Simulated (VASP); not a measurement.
# PaS (Fm-3m) in VASP: single point with PBE+U

Aim: the single point of PaS with PBE+U.

Program: VASP 6.6.1. These are calculated values, not measurements. Logs are shortened: lines on timing, memory, paths and dates and some standing lists are left out, and cuts for length are marked.

## 1. The cell of the first run

It takes space group Fm-3m (No. 225, cubic). Conventional cell: a = 5.640 Å, b = 5.640 Å, c = 5.640 Å, α = 90.00°, β = 90.00°, γ = 90.00°. Pa (site symmetry m-3m) has 6 S at 2.82 Å within 3.7 Å. S (site symmetry m-3m) has 6 Pa at 2.82 Å within 3.7 Å.

## 2. Single point, PBE+U

Input file INCAR:

```
SYSTEM = PaS
PREC = Accurate
ENCUT = 520
EDIFF = 1E-6
ISMEAR = 0
SIGMA = 0.05
LREAL = .False.
LASPH = .True.
NELM = 150
ALGO = Normal
ISIF = 2
LWAVE = .False.
LCHARG = .True.
LMAXMIX = 6
LDAU = .True.
LDAUTYPE = 2
LDAUL = 3 -1
LDAUU = 3 0
LDAUJ = 0 0
LDAUPRINT = 1
GGA = PE
LELF = .True.
LVHAR = .True.
NBANDS = 16
```

Input file KPOINTS:

```
Automatic mesh
0
Gamma
  10 10 10
  0 0 0
```

Input file POSCAR:

```
PaS
1.0
    0.0000000000      2.8198553260      2.8198553260
    2.8198553260      0.0000000000      2.8198553260
    2.8198553260      2.8198553260      0.0000000000
Pa S
1 1
Direct
    0.5000000000      0.5000000000      0.5000000000
    0.0000000000      0.0000000000      0.0000000000
```

Potentials or basis: VASP PAW PBE potentials, release 64 (Pa, S).

Launch:

```console
$ cat potpaw_PBE.64/Pa/POTCAR potpaw_PBE.64/S/POTCAR > POTCAR
$ mpirun -np 1 vasp_std > vasp.out
```

OUTCAR:

```text
SYSTEM = PaS
   PREC = Accurate
   ENCUT = 520
   EDIFF = 1E-6
   ISMEAR = 0
   LREAL = .False.
   LASPH = .True.
   NELM = 150
   ISIF = 2
   GGA = PE

 ion  position               nearest neighbor table
   1  0.500  0.500  0.500-   2 2.82   2 2.82   2 2.82   2 2.82   2 2.82   2 2.82
   2  0.000  0.000  0.000-   1 2.82   1 2.82   1 2.82   1 2.82   1 2.82   1 2.82

  LATTYP: Found a face centered cubic cell.
 ALAT       =     5.6397106520

  Lattice vectors:

 A1 = (   0.0000000000,   2.8198553260,   2.8198553260)
 A2 = (   2.8198553260,   0.0000000000,   2.8198553260)
 A3 = (   2.8198553260,   2.8198553260,   0.0000000000)

Analysis of symmetry for initial positions (statically):
=====================================================================
 Subroutine PRICEL returns:
 Original cell was already a primitive cell.

 Routine SETGRP: Setting up the symmetry group for a
 face centered cubic supercell.

 Subroutine GETGRP returns: Found 48 space group operations
 (whereof 48 operations were pure point group operations)
 out of a pool of 48 trial point group operations.

The static configuration has the point symmetry O_h .

Analysis of symmetry for dynamics (positions and initial velocities):
=====================================================================
 Subroutine PRICEL returns:
 Original cell was already a primitive cell.

 Routine SETGRP: Setting up the symmetry group for a
 face centered cubic supercell.

 Subroutine GETGRP returns: Found 48 space group operations
 (whereof 48 operations were pure point group operations)
 out of a pool of 48 trial point group operations.

The dynamic configuration has the point symmetry O_h .

 Subroutine INISYM returns: Found 48 space group operations
 (whereof 48 operations are pure point group operations),
 and found     1 'primitive' translations

----------------------------------------------------------------------------------------

                                     Primitive cell

  volume of cell :      44.8446

  direct lattice vectors                    reciprocal lattice vectors
     0.000000000  2.819855326  2.819855326    -0.177314061  0.177314061  0.177314061
     2.819855326  0.000000000  2.819855326     0.177314061 -0.177314061  0.177314061
     2.819855326  2.819855326  0.000000000     0.177314061  0.177314061 -0.177314061

  length of vectors
     3.987877646  3.987877646  3.987877646     0.307116963  0.307116963  0.307116963

  position of ions in fractional coordinates (direct lattice)
     0.500000000  0.500000000  0.500000000
     0.000000000  0.000000000  0.000000000

  ion indices of the primitive-cell ions
   primitive index   ion index
                 1           1
                 2           2

----------------------------------------------------------------------------------------

 KPOINTS: Automatic mesh

Automatic generation of k-mesh.
 Grid dimensions read from file:
 generate k-points for:   10   10   10

 Generating k-lattice:

[... 75 lines left out ...]
   EFERMI =   0.00;   METHOD = LEGACY
   ISMEAR =     0;   SIGMA  =   0.05  broadening in eV -4-tet -1-fermi 0-gaus
   EFERMI_NEDOS =   21; number of points for ismear=-14 and -15
   IALGO  =     38    algorithm
   IMIX   =      4    mixing-type and parameters
     AMIX     =   0.40;   BMIX     =  1.00
     AMIX_MAG =   1.60;   BMIX_MAG =  1.00
  volume/ion in A,a.u.               =      22.42       151.31
  Fermi-wavevector in a.u.,A,eV,Ry     =   1.229577  2.323564 20.570112  1.511861
  Thomas-Fermi vector in A             =   2.364459
   LORBIT       =      0    0 simple, 1 ext, 2 COOP (PROOUT), +10 PAW based schemes
 LDA+U is selected, type is set to LDAUTYPE =  2
   angular momentum for each species LDAUL =     3   -1
   U (eV)           for each species LDAUU =   3.0  0.0
   J (eV)           for each species LDAUJ =   0.0  0.0
   GGA     = PE    functional components
   LHFCALC =     F    Hartree Fock is set to
   AEXX    =    0.0000 exact exchange contribution
   IVDW    =     0    specifies the selected vdW correction
   LEPSILON=     F    determine dielectric tensor
   LRPA    =     F    only Hartree local field effects (RPA)
 non-spin polarized calculation
 Gauss-broadening in eV      SIGMA  =   0.05
  energy-cutoff  :      520.00
  volume of cell :       44.84
 maximum number of plane-waves:      1243
 NGX is ok and might be reduce to    30
   NGX = 15   NGY = 15   NGZ = 15

atom =   1  type =  1  l = 3

 onsite density matrix

spin component  1

  0.0927 -0.0000  0.0193 -0.0000  0.0000  0.0000 -0.0000
 -0.0000  0.0590  0.0000  0.0000 -0.0000 -0.0000  0.0000
  0.0193  0.0000  0.0827 -0.0000 -0.0000 -0.0000 -0.0000
 -0.0000  0.0000 -0.0000  0.1077 -0.0000  0.0000  0.0000
  0.0000 -0.0000 -0.0000 -0.0000  0.0827  0.0000 -0.0193
  0.0000 -0.0000 -0.0000  0.0000  0.0000  0.0677  0.0000
 -0.0000  0.0000 -0.0000  0.0000 -0.0193  0.0000  0.0927

spin component  2

  0.0927 -0.0000  0.0193 -0.0000  0.0000  0.0000 -0.0000
 -0.0000  0.0590  0.0000  0.0000 -0.0000 -0.0000  0.0000
  0.0193  0.0000  0.0827 -0.0000 -0.0000 -0.0000 -0.0000
 -0.0000  0.0000 -0.0000  0.1077 -0.0000  0.0000  0.0000
  0.0000 -0.0000 -0.0000 -0.0000  0.0827  0.0000 -0.0193
  0.0000 -0.0000 -0.0000  0.0000  0.0000  0.0677  0.0000
 -0.0000  0.0000 -0.0000  0.0000 -0.0193  0.0000  0.0927

 occupancies and eigenvectors

  o =  0.0590  v = -0.0000 -1.0000  0.0000  0.0000 -0.0000 -0.0000 -0.0000  0.0000  0.0000  0.0000  0.0000  0.0000  0.0000  0.0000      0.0000  0.0000  0.0000  0.0000  0.0000  0.0000  0.0000  0.0000  0.0000  0.0000  0.0000  0.0000  0.0000  0.0000
  o =  0.0590  v =  0.0000  0.0000  0.0000  0.0000  0.0000  0.0000  0.0000 -0.0000 -1.0000  0.0000  0.0000 -0.0000 -0.0000 -0.0000      0.0000  0.0000  0.0000  0.0000  0.0000  0.0000  0.0000  0.0000  0.0000  0.0000  0.0000  0.0000  0.0000  0.0000
  o =  0.0677  v = -0.5959  0.0000  0.7693  0.0000 -0.0950  0.1964 -0.0736  0.0000  0.0000  0.0000  0.0000  0.0000  0.0000  0.0000      0.0000  0.0000  0.0000  0.0000  0.0000  0.0000  0.0000  0.0000  0.0000  0.0000  0.0000  0.0000  0.0000  0.0000
  o =  0.0677  v =  0.0714 -0.0000 -0.0921  0.0000 -0.7848 -0.0297 -0.6079  0.0000  0.0000  0.0000  0.0000  0.0000  0.0000  0.0000      0.0000  0.0000  0.0000  0.0000  0.0000  0.0000  0.0000  0.0000  0.0000  0.0000  0.0000  0.0000  0.0000  0.0000
  o =  0.0677  v =  0.0000  0.0000  0.0000  0.0000  0.0000  0.0000  0.0000 -0.5959  0.0000  0.7693  0.0000 -0.0950  0.1964 -0.0736      0.0000  0.0000  0.0000  0.0000  0.0000  0.0000  0.0000  0.0000  0.0000  0.0000  0.0000  0.0000  0.0000  0.0000
  o =  0.0677  v =  0.0000  0.0000  0.0000  0.0000  0.0000  0.0000  0.0000  0.0714 -0.0000 -0.0921  0.0000 -0.7848 -0.0297 -0.6079      0.0000  0.0000  0.0000  0.0000  0.0000  0.0000  0.0000  0.0000  0.0000  0.0000  0.0000  0.0000  0.0000  0.0000
  o =  0.0677  v =  0.1216 -0.0000 -0.1570  0.0000 -0.0047  0.9801 -0.0037  0.0000  0.0000  0.0000  0.0000  0.0000  0.0000  0.0000      0.0000  0.0000  0.0000  0.0000  0.0000  0.0000  0.0000  0.0000  0.0000  0.0000  0.0000  0.0000  0.0000  0.0000
  o =  0.0677  v =  0.0000  0.0000  0.0000  0.0000  0.0000  0.0000  0.0000  0.1216 -0.0000 -0.1570  0.0000 -0.0047  0.9801 -0.0037      0.0000  0.0000  0.0000  0.0000  0.0000  0.0000  0.0000  0.0000  0.0000  0.0000  0.0000  0.0000  0.0000  0.0000
  o =  0.1077  v =  0.7906  0.0000  0.6124 -0.0000  0.0000  0.0000 -0.0000  0.0000  0.0000  0.0000  0.0000  0.0000  0.0000  0.0000      0.0000  0.0000  0.0000  0.0000  0.0000  0.0000  0.0000  0.0000  0.0000  0.0000  0.0000  0.0000  0.0000  0.0000
  o =  0.1077  v =  0.0000  0.0000  0.0000  0.0000  0.0000  0.0000  0.0000  0.7906  0.0000  0.6124 -0.0000  0.0000  0.0000 -0.0000      0.0000  0.0000  0.0000  0.0000  0.0000  0.0000  0.0000  0.0000  0.0000  0.0000  0.0000  0.0000  0.0000  0.0000
  o =  0.1077  v =  0.0000  0.0000 -0.0000  0.1303 -0.6072  0.0000  0.7838  0.0000  0.0000  0.0000  0.0000  0.0000  0.0000  0.0000      0.0000  0.0000  0.0000  0.0000  0.0000  0.0000  0.0000  0.0000  0.0000  0.0000  0.0000  0.0000  0.0000  0.0000
  o =  0.1077  v =  0.0000  0.0000  0.0000  0.0000  0.0000  0.0000  0.0000  0.0000  0.0000 -0.0000  0.1303 -0.6072  0.0000  0.7838      0.0000  0.0000  0.0000  0.0000  0.0000  0.0000  0.0000  0.0000  0.0000  0.0000  0.0000  0.0000  0.0000  0.0000
  o =  0.1077  v =  0.0000  0.0000 -0.0000  0.9915  0.0798 -0.0000 -0.1030  0.0000  0.0000  0.0000  0.0000  0.0000  0.0000  0.0000      0.0000  0.0000  0.0000  0.0000  0.0000  0.0000  0.0000  0.0000  0.0000  0.0000  0.0000  0.0000  0.0000  0.0000
  o =  0.1077  v =  0.0000  0.0000  0.0000  0.0000  0.0000  0.0000  0.0000  0.0000  0.0000 -0.0000  0.9915  0.0798 -0.0000 -0.1030      0.0000  0.0000  0.0000  0.0000  0.0000  0.0000  0.0000  0.0000  0.0000  0.0000  0.0000  0.0000  0.0000  0.0000

 number of electron      19.0000000 magnetization

 Free energy of the ion-electron system (eV)
  ---------------------------------------------------
  ext. energy  EPLUGINS =         0.00000000
  ---------------------------------------------------
  free energy    TOTEN  =       -14.86710460 eV

  energy without entropy =      -14.86559200  energy(sigma->0) =      -14.86634830

 E-fermi :  10.9696     XC(G=0): -11.2111

 val. band max:       10.9551329255   @ k =  -0.3000   0.2000   0.0000
 cond. band min:      10.9866617997   @ k =   0.0000   0.0000   0.0000
 fundamental gap:      0.0315288743
 Fermi energy:        10.9695710265

 k-point     1 :       0.0000    0.0000    0.0000
  band No.  band energies     occupation
      1     -32.5160      2.00000
      2      -8.5565      2.00000
      3      -8.5565      2.00000
      4      -8.5565      2.00000
      5      -4.1913      2.00000
      6       6.6770      2.00000
[... 433 lines left out ...]
      3      -8.8459      2.00000
      4      -8.8108      2.00000
      5      -3.4431      2.00000
      6       5.3736      2.00000
[... 8 lines left out ...]
     15      12.3333      0.00000
     16      12.7077      0.00000

 [... further k-points ...]
[... 5 lines left out ...]
  --------------------------------------------------------------------------------------
  -------------------------------------------------------------------------------------
  Total       -2.4329224     -2.4329224     -2.4329224      0.0000000      0.0000000     -0.0000000
  in kB      -86.9217315    -86.9217315    -86.9217315      0.0000000      0.0000000     -0.0000000
  external PRESSURE =     -86.9217315 kB  Pullay stress =       0.0000000 kB

 VOLUME and BASIS-vectors are now :
 -----------------------------------------------------------------------------
  energy-cutoff  :      520.00
  volume of cell :       44.84
      direct lattice vectors                 reciprocal lattice vectors
     0.000000000  2.819855326  2.819855326    -0.177314061  0.177314061  0.177314061
     2.819855326  0.000000000  2.819855326     0.177314061 -0.177314061  0.177314061
     2.819855326  2.819855326  0.000000000     0.177314061  0.177314061 -0.177314061

 POSITION                                       TOTAL-FORCE (eV/Angst)
 -----------------------------------------------------------------------------------
      2.81986      2.81986      2.81986         0.000000      0.000000      0.000000
      0.00000      0.00000      0.00000        -0.000000     -0.000000     -0.000000
 -----------------------------------------------------------------------------------
    total drift:                               -0.000000     -0.000000      0.000000

  FREE ENERGIE OF THE ION-ELECTRON SYSTEM (eV)
  ---------------------------------------------------
  free  energy   TOTEN  =       -14.8671045986 eV

  energy  without entropy=      -14.8655920002  energy(sigma->0) =      -14.86634830
```

Wall time 23 s (1 thread of Intel Xeon 6975P-C (Granite Rapids), shared host); peak memory 0.2 GiB.

What came out:

* Free energy: -14.8671 eV
* Pressure: -8.7 GPa
* Band gap on the k mesh: zero (an odd number of electrons rules out a gap without spin polarisation)

Eigenvalues of the final occupation matrices:
| site | spin | trace | eigenvalues |
| --- | --- | --- | --- |
| site 1 f | 1 | 0.59 | 0.06 0.07 0.07 0.07 0.11 0.11 0.11 |
| site 1 f | 2 | 0.59 | 0.06 0.07 0.07 0.07 0.11 0.11 0.11 |

Caveat: the cell stands under tension; spin-orbit coupling is left out, which moves the levels of the heavy elements; an odd number of electrons without spin polarisation forces a metal; a magnetic or distorted state may lie lower; U without spin polarisation on a metal has little footing.

The gap in the log of VASP goes by the Fermi energy; the results here count the filled bands.